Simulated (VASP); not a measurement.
Set up this calculation in VASP 6.6.1, as the native input.

| Item | Value |
| --- | --- |
| Task | single point |
| Functional | PBE |
| Potentials or basis | VASP PAW PBE potentials, release 64 (Si) |
| Cutoff | 400 eV |
| k mesh | 2 × 2 × 2 |
| Occupations | gaussian, width 0.02 eV |
| Spin | no spin polarisation |
| Dipole correction | no |
| Further INCAR settings | ALGO = Normal; EDIFF = 1e-06; NBANDS = 48 |

The structure of Si (a cell with a defect) lies in POSCAR:

```
Si
1.0
    0.0000000000      5.4300000000      5.4300000000
    5.4300000000      0.0000000000      5.4300000000
    5.4300000000      5.4300000000      0.0000000000
Si
17
Direct
   -0.0069521179     -0.0092662983      0.0234721915
    0.1229199816      0.1211266114      0.1344654696
    0.0014909761      0.0006353591      0.5069224678
    0.1166488950      0.1158772560      0.6511921731
    0.0181533149      0.4923367403     -0.0047658379
    0.1233488950      0.6195693370      0.1340582873
    0.0015585635      0.4905526703      0.5066797422
    0.1653103131      0.6066898711      0.6207239411
    0.4942262431      0.0162218232     -0.0043829650
    0.6217885820      0.1211615101      0.1344209945
    0.4913136280      0.0006441989      0.5068878453
    0.6074048803      0.1643221915      0.6212072744
    0.4945960405      0.4923673112     -0.0047982505
    0.6508488950      0.6488098527      0.0497947514
    0.5236373849      0.5224340700      0.4305860037
    0.6076291897      0.6067000921      0.6206608656
    0.7880726519      0.7877680479      0.6364367403
```

The input as run:

INCAR

```
SYSTEM = Si
  PREC = Accurate
  ENCUT = 400
  EDIFF = 1E-6
  ISMEAR = 0
  SIGMA = 0.02
  LREAL = .FALSE.
  LASPH = .TRUE.
  NELM = 120
  ALGO = Normal
  ISIF = 2
  LWAVE = .FALSE.
  LCHARG = .TRUE.
  GGA = PE
  LELF = .TRUE.
  LVHAR = .TRUE.
  NBANDS = 48
  GGA_COMPAT = .FALSE.
```

KPOINTS

```
regular mesh
0
G
  2 2 2
  0 0 0
```

Potentials or basis: VASP PAW PBE potentials, release 64 (Si).

Run with:

```bash
$ cat potpaw_PBE.64/Si/POTCAR > POTCAR
$ mpirun -np 1 vasp_std > vasp.out
```

It gave:

* Pressure: 4.3 GPa
* Largest force: 0.025 eV/Å
* Band gap on the k mesh: zero (bands 34 and 35 overlap by 0.08 eV)

Caveat: the k points lie up to 0.50 Å⁻¹ apart.

It took 2.3 min on 1 thread of Intel Xeon 8481C, on a shared host, peak memory 0.34 GiB.
